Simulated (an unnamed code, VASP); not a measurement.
## SnBrCl3 in VASP and in the unnamed code

The input INCAR:

```
SYSTEM = SnBrCl3
PREC = Accurate ; ENCUT = 520
EDIFF = 1E-6 ; ISMEAR = 0
SIGMA = 0.02 ; LREAL = .False.
LASPH = .True. ; NELM = 100
ALGO = Normal ; ISIF = 2
LWAVE = .False. ; LCHARG = .False.
GGA = PE ; NBANDS = 29
```

The input KPOINTS:

```
Automatic mesh
0
Gamma
  6 6 4
  0 0 0
```

Contents of POSCAR:

```
SnBrCl3
1.0
    4.8758190962      0.0000000000      0.0000000000
    0.0000000000      4.8758190962      0.0000000000
    0.0000000000      0.0000000000      8.0714576669
Sn Br Cl
1 1 3
Direct
    0.5000000000      0.5000000000      0.4380366292
    0.0000000000      0.0000000000      0.9289942184
    0.5000000000      0.0000000000      0.2910411098
    0.0000000000      0.5000000000      0.2910411098
    0.0000000000      0.0000000000      0.6590889527
```

Input for the unnamed code:

```yaml
crystal:
  lattice:
    - [4.8758190962, 0.0, 0.0]
    - [0.0, 4.8758190962, 0.0]
    - [0.0, 0.0, 8.0714576669]
  atoms:
    - { symbol: Sn, position: [0.5, 0.5, 0.4380366292] }
    - { symbol: Br, position: [0.0, 0.0, 0.9289942184] }
    - { symbol: Cl, position: [0.5, 0.0, 0.2910411098] }
    - { symbol: Cl, position: [0.0, 0.5, 0.2910411098] }
    - { symbol: Cl, position: [0.0, 0.0, 0.6590889527] }
basis:
  ecutwfc: 420
kpoints:
  mp_grid: { grid: [6, 6, 4] }
  band_path:
    path:
      - [[0.0, 0.0, 0.0], [0.0, 0.5, 0.0], [0.5, 0.5, 0.0], [0.0, 0.0, 0.0], [0.0, 0.0, 0.5], [0.0, 0.5, 0.5], [0.5, 0.5, 0.5], [0.0, 0.0, 0.5]]
      - [[0.0, 0.5, 0.0], [0.0, 0.5, 0.5]]
      - [[0.5, 0.5, 0.0], [0.5, 0.5, 0.5]]
    npoints: 14
hamiltonian:
  xc: pbe
scf:
  occupations: { method: gaussian, width: 0.02 }
  n_extra_bands: 12
output:
  forces: true
  stress: true
  eigenvalues: true
  populations: true
  dos: { projected: true, de: 0.02, nscf_kmesh: { grid: [9, 9, 6] } }
  bader: true
```

Alike in both runs: task single point; functional PBE; k mesh 6 × 6 × 4; occupations gaussian, width 0.02 eV; no spin polarisation.

|  | VASP | unnamed code |
| --- | --- | --- |
| version | VASP 6.6.1 | unnamed code |
| potentials or method | VASP PAW PBE potentials, release 64 (Sn_d, Br, Cl) | scalar-relativistic, plane waves, PAW |
| plane-wave cutoff (eV) | 520 | 420 |
| valence electrons in the cell | 42 | 42 |

VASP gave:

- gap on the k mesh at the Fermi level (eV): 1.65
- least direct gap on the mesh (eV): 1.79
- pressure (GPa): -0.1
- traceless stress, the component that is largest in VASP (GPa): -0.05
- rms of the force components (eV/Å): 0.018

Task: What did the unnamed code give for the same quantities?

Result: gap on the k mesh at the Fermi level (eV): 1.65; least direct gap on the mesh (eV): 1.77; pressure (GPa): 0.0; traceless stress, the component that is largest in VASP (GPa): 0.00; rms of the force components (eV/Å): 0.002.

Atom by atom the forces differ by 0.017 eV/Å (rms over components). The functional is the same, so the differences come from potentials, cutoffs and numerics.

Time and hardware:

|  | VASP | unnamed code |
| --- | --- | --- |
| wall time | not given | 83 s |
| run on | 1 core | 1 thread |
| processor | Intel Xeon Platinum 8488C (Sapphire Rapids) | Intel Xeon Platinum 8488C (Sapphire Rapids) |
| launch command | `mpirun -np 1 vasp_std > vasp.out` | `dft run input.yaml --threads 1 --pin off --max-ram 2560MiB --backend cpu --events-out ev --progress --plain --runs-dir out` |

Each run was timed once on a host shared with other jobs, which can slow it. A run may also have computed things that aren't shown. The unnamed code was a development build. These times show the scale of the cost.
